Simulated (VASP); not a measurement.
Write the native input for VASP 6.6.1 that does the following.

* Task: single point
* Functional: PBE
* Potentials or basis: VASP PAW PBE potentials, release 64 (O, H, C)
* Cutoff: 520 eV
* k mesh: 1 × 1 × 1
* Occupations: fermi-dirac, width 0.02 eV
* Spin: no spin polarisation
* Dipole correction: no
* Further INCAR settings: ALGO = Normal; EDIFF = 1e-06; NBANDS = 58

The structure of H18CO9 lies in POSCAR:

```
H18CO9
1.0
    6.7017590000      0.0000000000      0.0000000000
    0.0000000000      6.7017590000      0.0000000000
    0.0000000000      0.0000000000      6.7017590000
O H C
9 18 1
Direct
    0.4382580752      0.8541787313      0.7326733176
    0.4621920902      0.3034278016      0.2782553058
    0.6021255017      0.7141259481      0.0849329258
    0.6862377474      0.4021929168      0.7325091815
    0.7558761812      0.0094005171      0.5704770941
    0.9895610988      0.6667204834      0.5770872990
   -0.0157272143      0.4534033528      0.1560485837
    0.7971936920      0.0832020370      0.1633600970
    0.1958291845      0.0718766521      1.0094961636
    0.5264587998      0.9429912356      0.6458155240
    0.3746777525      0.7653513055      0.6368477291
    0.3579060363      0.2173459237      0.2094823165
    0.4572232454      0.2870888076      0.4228740544
    0.5019726911      0.6334008728      0.1720145413
    0.5267273860      0.7454460836     -0.0507627923
    0.7024275269      0.2652437964      0.6839995291
    0.6549176119      0.4269476118      0.8801868286
    0.7986410732      0.0665795353      0.4424360828
    0.8208889636     -0.1233705957      0.5903077088
    0.9782058710      0.6589613264      0.4246944720
    0.8914226847      0.5767441055      0.6528733725
    0.0706530927      0.4231724835      0.2716898653
   -0.0664004778      0.3252131269      0.1178795000
    0.7253618043     -0.0461072981      0.1639718766
    0.6828505770      0.1698956945      0.1863391387
    0.0804714106      0.1176855211      0.7291070896
   -0.0367515454     -0.0961687820      0.9150582705
    0.0697876483      0.0276494574      0.8761132712
```

These files were run (other wordings do the same):

INCAR

```
PREC = Accurate ; ENCUT = 520
EDIFF = 1E-6 ; ISMEAR = -1
SIGMA = 0.02 ; LREAL = False
LASPH = True ; NELM = 120
ALGO = Normal ; ISIF = 2
LWAVE = False ; LCHARG = False
GGA = PE ; NBANDS = 58
GGA_COMPAT = False
```

KPOINTS

```
Automatic mesh
0
Gamma
  1 1 1
```

Potentials or basis: VASP PAW PBE potentials, release 64 (O, H, C).

Run with:

```sh
$ cat potpaw_PBE.64/O/POTCAR potpaw_PBE.64/H/POTCAR potpaw_PBE.64/C/POTCAR > POTCAR
$ mpirun -np 1 vasp_gam > vasp.out
```

Results of the run:

The pressure is -2.8 GPa. The largest force is 3.484 eV/Å.

Caveat: the k points lie up to 0.94 Å⁻¹ apart, too coarse for converged energies, forces and pressures.

Wall time 48 s on 1 thread of Intel Xeon 8481C (shared host), peak memory 0.32 GiB.
